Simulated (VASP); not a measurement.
Here is a VASP 6.6.1 calculation.

The input POSCAR:

```
ZnS
1.0
    3.8109987816      0.0000000000      0.0000000000
   -1.9054993908      3.3004217586      0.0000000000
    0.0000000000      0.0000000000      6.2340000000
Zn S
2 2
Direct
    0.3333333333      0.6666666667      0.0000000000
    0.6666666667      0.3333333333      0.5000000000
    0.3549397263      0.6774698632      0.3812728972
    0.6882730597      0.3441365298      0.8812728972
```

File INCAR.step1:

```
SYSTEM = ZnS
ALGO = Normal
EDIFF = 1E-4
ENCUT = 520
GGA = PE
ISMEAR = 0
LASPH = .True.
LCHARG = .False.
LREAL = .False.
LWAVE = .True.
NBANDS = 26
NELM = 80
PREC = Accurate
SIGMA = 0.05
```

Contents of INCAR.step2:

```
SYSTEM = ZnS
ALGO = Normal
EDIFF = 1E-7
ENCUT = 520
ISIF = 2
ISMEAR = 0
ISTART = 1
LASPH = .True.
LCHARG = .False.
LMIXTAU = .True.
LREAL = .False.
LWAVE = .False.
METAGGA = R2SCAN
NBANDS = 26
NELM = 80
PREC = Accurate
SIGMA = 0.05
```

Contents of KPOINTS:

```
k-points
0
Gamma
  6 6 4
  0 0 0
```

Potentials or basis: VASP PAW PBE potentials, release 64 (Zn, S).

Run with:

```console
$ cat potpaw_PBE.64/Zn/POTCAR potpaw_PBE.64/S/POTCAR > POTCAR
$ cp INCAR.step1 INCAR
$ mpirun -np 1 vasp_std > vasp.out
$ cp INCAR.step2 INCAR
$ mpirun -np 1 vasp_std > vasp.out
```

Question: What does it give for the pressure?

Answer: 0.3 GPa.

Question: Estimate the largest force.

Answer: 0.582 eV/Å.

Question: Estimate the band gap on the k mesh.

Answer: 2.80 eV.

Forces on the atoms (eV/Å):
```
Zn   0.452  0.261  0.250
Zn   0.361  0.208  0.245
S   -0.358 -0.206 -0.246
S   -0.455 -0.263 -0.250
```

Caveat: the cell differs from its parent crystal (all S atoms moved -0.075 Å, as atom 3 towards its neighbour atom 2 (Zn) at 2.314 Å); the PAW data sets were made with another functional, which shifts forces and pressure a little.

Run time: the r2SCAN single point behind this (4 atoms in its input) took 3.8 min of wall time on one MPI rank of Intel Xeon Platinum 8124M (Skylake/Cascade Lake). The host was shared, so the time is rough.
